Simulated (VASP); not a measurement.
# Ge (Fm-3m) in VASP: notebook, part 2 of 2

VASP 6.6.1. The steps go on from the part before.

## (5) Relaxation of cell and atoms, PBE

This run uses another cell than the first one, of 11.14 Å³/atom, 0.569 times its volume.

The input, INCAR:

```
ALGO = Normal ; EDIFF = 1E-6
EDIFFG = -0.005 ; ENCUT = 600
GGA = PE ; IBRION = 2
ISIF = 3 ; ISMEAR = -1
LASPH = T ; LCHARG = F
LREAL = F ; LWAVE = F
NELM = 80 ; NSW = 100
PREC = Accurate ; SIGMA = 0.08
```

The input, KPOINTS:

```
k-points
0
Gamma
  16 16 16
```

The input, POSCAR:

```
Ge
1.0
    0.0000000000      1.7726105976      1.7726105976
    1.7726105976      0.0000000000      1.7726105976
    1.7726105976      1.7726105976      0.0000000000
Ge
1
Direct
    0.0000000000      0.0000000000      0.0000000000
```

Potentials or basis: VASP PAW PBE potentials, release 64 (Ge_d).

Run with:

```bash
$ cat potpaw_PBE.64/Ge_d/POTCAR > POTCAR
$ mpirun -np 1 vasp_std > vasp.out
```

OUTCAR:

```text
EDIFF = 1E-6
   EDIFFG = -0.005
   ENCUT = 600
   GGA = PE
   IBRION = 2
   ISIF = 3
   ISMEAR = -1
   LASPH = T
   LREAL = F
   NELM = 80
   NSW = 100
   PREC = Accurate

 ion  position               nearest neighbor table
   1  0.000  0.000  0.000-

  LATTYP: Found a face centered cubic cell.
 ALAT       =     3.5452211952

  Lattice vectors:

 A1 = (   0.0000000000,   1.7726105976,   1.7726105976)
 A2 = (   1.7726105976,   0.0000000000,   1.7726105976)
 A3 = (   1.7726105976,   1.7726105976,   0.0000000000)

Analysis of symmetry for initial positions (statically):
=====================================================================
 Subroutine PRICEL returns:
 Original cell was already a primitive cell.

 Routine SETGRP: Setting up the symmetry group for a
 face centered cubic supercell.

 Subroutine GETGRP returns: Found 48 space group operations
 (whereof 48 operations were pure point group operations)
 out of a pool of 48 trial point group operations.

The static configuration has the point symmetry O_h .

Analysis of symmetry for dynamics (positions and initial velocities):
=====================================================================
 Subroutine PRICEL returns:
 Original cell was already a primitive cell.

 Routine SETGRP: Setting up the symmetry group for a
 face centered cubic supercell.

 Subroutine GETGRP returns: Found 48 space group operations
 (whereof 48 operations were pure point group operations)
 out of a pool of 48 trial point group operations.

The dynamic configuration has the point symmetry O_h .

 Subroutine INISYM returns: Found 48 space group operations
 (whereof 48 operations are pure point group operations),
 and found     1 'primitive' translations

----------------------------------------------------------------------------------------

                                     Primitive cell

  volume of cell :      11.1396

  direct lattice vectors                    reciprocal lattice vectors
     0.000000000  1.772610598  1.772610598    -0.282069847  0.282069847  0.282069847
     1.772610598  0.000000000  1.772610598     0.282069847 -0.282069847  0.282069847
     1.772610598  1.772610598  0.000000000     0.282069847  0.282069847 -0.282069847

  length of vectors
     2.506849948  2.506849948  2.506849948     0.488559306  0.488559306  0.488559306

  position of ions in fractional coordinates (direct lattice)
     0.000000000  0.000000000  0.000000000

  ion indices of the primitive-cell ions
   primitive index   ion index
                 1           1

----------------------------------------------------------------------------------------

 KPOINTS: k-points

Automatic generation of k-mesh.
 Grid dimensions read from file:
 generate k-points for:   16   16   16

 Generating k-lattice:

  Cartesian coordinates                     Fractional coordinates (reciprocal lattice)
    -0.017629365  0.017629365  0.017629365     0.062500000  0.000000000  0.000000000
     0.017629365 -0.017629365  0.017629365     0.000000000  0.062500000  0.000000000
     0.017629365  0.017629365 -0.017629365     0.000000000  0.000000000  0.062500000

  Length of vectors
     0.030534957  0.030534957  0.030534957

  Shift w.r.t. Gamma in fractional coordinates (k-lattice)
     0.000000000  0.000000000  0.000000000

 Subroutine IBZKPT returns following result:
 ===========================================

 Found    145 irreducible k-points:

 Following reciprocal coordinates:
            Coordinates               Weight
  0.000000  0.000000  0.000000      1.000000
  0.062500  0.000000  0.000000      8.000000
  0.125000  0.000000  0.000000      8.000000
  0.187500  0.000000  0.000000      8.000000
  0.250000  0.000000  0.000000      8.000000
  0.312500  0.000000  0.000000      8.000000
[... 16 lines left out ...]
 -0.125000  0.062500  0.000000     24.000000
 -0.062500  0.062500  0.000000     12.000000
 [... further k-points ...]
   k-points           NKPTS =    145   k-points in BZ     NKDIM =    145   number of bands    NBANDS=     11
   number of dos      NEDOS =    301   number of ions     NIONS =      1
   total plane-waves  NPLWV =   8000
   dimension x,y,z NGX =    20 NGY =   20 NGZ =   20
   dimension x,y,z NGXF=    40 NGYF=   40 NGZF=   40
   ions per type =               1
   NGX,Y,Z   is equivalent  to a cutoff of  13.26, 13.26, 13.26 a.u.
   NGXF,Y,Z  is equivalent  to a cutoff of  26.53, 26.53, 26.53 a.u.
 SYSTEM =  unknown system
   PREC   = accura    normal or accurate (medium, high low for compatibility)
   ISTART =      0    job   : 0-new  1-cont  2-samecut
   ICHARG =      2    charge: 1-file 2-atom 10-const
   ISPIN  =      1    spin polarized calculation?
   LNONCOLLINEAR =      F non collinear calculations
   LSORBIT =      F    spin-orbit coupling
   LASPH  =      T    aspherical Exc in radial PAW
   ENCUT  =  600.0 eV  44.10 Ry    6.64 a.u.   5.01  5.01  5.01*2*pi/ulx,y,z
   NELM   =     80;   NELMIN=  2; NELMDL= -5     # of ELM steps
   EDIFF  = 0.1E-05   stopping-criterion for ELM
   LREAL  =      F    real-space projection
   EDIFFG = -.5E-02   stopping-criterion for IOM
   NSW    =    100    number of steps for IOM
   IBRION =      2    ionic relax: 0-MD 1-quasi-New 2-CG
   NFREE  =      1    steps in history (QN), initial steepest desc. (CG)
   ISIF   =      3    stress and relaxation
   ISYM   =      2    0-nonsym 1-usesym 2-fastsym
   POTIM  = 0.5000    time-step for ionic-motion
   TEBEG  =    0.0;   TEEND  =   0.0 temperature during run
   PSTRESS=    0.0 pullay stress
   NELECT =      14.0000    total number of electrons
   NUPDOWN=      -1.0000    fix difference up-down
   EMIN   =  10.00;   EMAX   =-10.00  energy-range for DOS
   EFERMI =   0.00;   METHOD = LEGACY
   ISMEAR =    -1;   SIGMA  =   0.08  broadening in eV -4-tet -1-fermi 0-gaus
   EFERMI_NEDOS =   21; number of points for ismear=-14 and -15
   IALGO  =     38    algorithm
   IMIX   =      4    mixing-type and parameters
     AMIX     =   0.40;   BMIX     =  1.00
     AMIX_MAG =   1.60;   BMIX_MAG =  1.00
  volume/ion in A,a.u.               =      11.14        75.17
  Fermi-wavevector in a.u.,A,eV,Ry     =   1.766692  3.338564 42.466511  3.121201
  Thomas-Fermi vector in A             =   2.834225
   LORBIT       =      0    0 simple, 1 ext, 2 COOP (PROOUT), +10 PAW based schemes
   GGA     = PE    functional components
   LHFCALC =     F    Hartree Fock is set to
   AEXX    =    0.0000 exact exchange contribution
   IVDW    =     0    specifies the selected vdW correction
   LEPSILON=     F    determine dielectric tensor
   LRPA    =     F    only Hartree local field effects (RPA)
 conjugate gradient relaxation of ions
 non-spin polarized calculation
  energy-cutoff  :      600.00
  volume of cell :       11.14
 maximum number of plane-waves:       388
   NGX =  9   NGY =  9   NGZ =  9

--------------------------------------- Ionic step        1  -------------------------------------------

 number of electron      14.0000009 magnetization

 Free energy of the ion-electron system (eV)
  ---------------------------------------------------
  ext. energy  EPLUGINS =         0.00000000
  ---------------------------------------------------
  free energy    TOTEN  =        -2.23014988 eV

  energy without entropy =       -2.22210019  energy(sigma->0) =       -2.22612503

 E-fermi :  14.3506     XC(G=0): -14.2269

 val. band max:       14.3035233143   @ k =   0.4375   0.2500   0.1250
 cond. band min:      14.3598127625   @ k =  -0.2500   0.2500   0.0000
 fundamental gap:      0.0562894482
 Fermi energy:        14.3505743986
[... 779 lines left out ...]
  FREE ENERGIE OF THE ION-ELECTRON SYSTEM (eV)
  ---------------------------------------------------
  free  energy   TOTEN  =        -4.1795613873 eV

  energy  without entropy=       -4.1687706879  energy(sigma->0) =       -4.17416604

[... ionic steps 4 to 19 ...]

--------------------------------------- Ionic step       20  -------------------------------------------

 number of electron      14.0000009 magnetization

------------------------ aborting loop because EDIFF is reached ----------------------------------------
[... 65 lines left out ...]
--------------------------------------- Ionic step       22  -------------------------------------------

 number of electron      14.0000011 magnetization

 Free energy of the ion-electron system (eV)
  ---------------------------------------------------
  ext. energy  EPLUGINS =         0.00000000
  ---------------------------------------------------
  free energy    TOTEN  =        -4.17999018 eV

  energy without entropy =       -4.16922342  energy(sigma->0) =       -4.17460680

 E-fermi :   6.5746     XC(G=0): -11.1500

 val. band max:        6.5639138669   @ k =  -0.2500   0.2500   0.0000
 cond. band min:       6.5883238552   @ k =  -0.4375   0.3125   0.0625
 fundamental gap:      0.0244099882
 Fermi energy:         6.5746190905
[... 364 lines left out ...]
  FREE ENERGIE OF THE ION-ELECTRON SYSTEM (eV)
  ---------------------------------------------------
  free  energy   TOTEN  =        -4.1799901825 eV

  energy  without entropy=       -4.1692234228  energy(sigma->0) =       -4.17460680

 reached required accuracy - stopping structural energy minimisation
```

CONTCAR:

```text
Ge
   1.00000000000000
    -0.0000000000000000    2.1337776913895681    2.1337776913895681
     2.1337776913895681   -0.0000000000000002    2.1337776913895681
     2.1337776913895681    2.1337776913895681    0.0000000000000001
  Ge
     1
Direct
     0.0000000000000000    0.0000000000000000    0.0000000000000000

  0.00000000E+00  0.00000000E+00  0.00000000E+00
```

Run time: 67 s. Hardware: 1 thread of Intel Xeon 6975P-C (Granite Rapids), shared host; peak memory 0.15 GiB.

What came out:

```yaml
Free_energy: -4.1800 eV
Relaxed_volume: 19.43 Å³/atom
Relaxed_cell: a = 3.018 Å, b = 3.018 Å, c = 3.018 Å, α = 60.00°, β = 60.00°, γ = 60.00°
Space_group_after_relaxing_to_0.05_Å: Fm-3m (No. 225)
Energy_gained_by_relaxing: 1949.8 meV/atom
Ionic_steps: 22
Pressure_after_relaxing: 0.0 GPa
Band_gap_on_the_k_mesh: zero (band 7 reaches 15.20 eV, above the bottom of band 8 at 4.20 eV)
```

The path:
```csv
step,energy change (eV),largest force (eV/Å),pressure (GPa),volume (Å³)
1,0.0000,0.0000,124.26,11.14
2,-1.3092,0.0000,-11.89,31.68
3,-1.9494,0.0000,-0.56,19.65
4,-1.9498,0.0000,-0.05,19.45
5,-1.9494,0.0000,0.63,19.25
6,-1.9494,0.0000,0.74,19.26
7,-1.9495,0.0000,0.68,19.26
8,-1.9495,0.0000,0.66,19.26
9,-1.9495,0.0000,0.66,19.26
10,-1.9495,0.0000,0.66,19.26
11,-1.9495,0.0000,0.66,19.26
12,-1.9495,0.0000,0.67,19.26
13,-1.9495,0.0000,0.68,19.26
14,-1.9495,0.0000,0.48,19.26
15,-1.9495,0.0000,0.64,19.27
16,-1.9495,0.0000,0.63,19.28
17,-1.9496,0.0000,0.55,19.29
18,-1.9497,0.0000,0.44,19.33
19,-1.9498,0.0000,0.23,19.39
20,-1.9498,0.0000,-0.21,19.53
21,-1.9498,0.0000,-0.13,19.47
22,-1.9498,0.0000,0.03,19.43
```

Final structure:
```
Ge
1.0
     0.00000    2.13378    2.13378
     2.13378    0.00000    2.13378
     2.13378    2.13378    0.00000
Ge
1
Direct
  0.00000 0.00000 0.00000
```

Caveat: the volume moved by over 15 % at a fixed basis, so the end points are rough.

## (6) The runs side by side

| task | cell | cutoff (eV) | gap on the mesh (eV) | pressure (GPa) |
| --- | --- | --- | --- | --- |
| single point | a = 3.025 Å, angles 60.0°, 1 atom | 520 | none | -0.1 |
| single point | a = 3.055 Å, angles 60.0°, 1 atom | 520 | none | -1.9 |
| single point | a = 3.085 Å, angles 60.0°, 1 atom | 520 | none | -3.3 |
| relaxation of cell and atoms | relaxed from a = 2.507 Å, angles 60.0°, 1 atom | 600 | none | 0.0 |

Alike in all rows: level PBE; potentials or basis VASP PAW PBE potentials, release 64 (Ge_d); no spin polarisation; k mesh 16 × 16 × 16; smearing fermi-dirac 0.08 eV.

Caveats: the volume moved by over 15 % at a fixed basis, so the end points are rough (some runs).

Absolute energies hang on the potentials; compare differences alone.
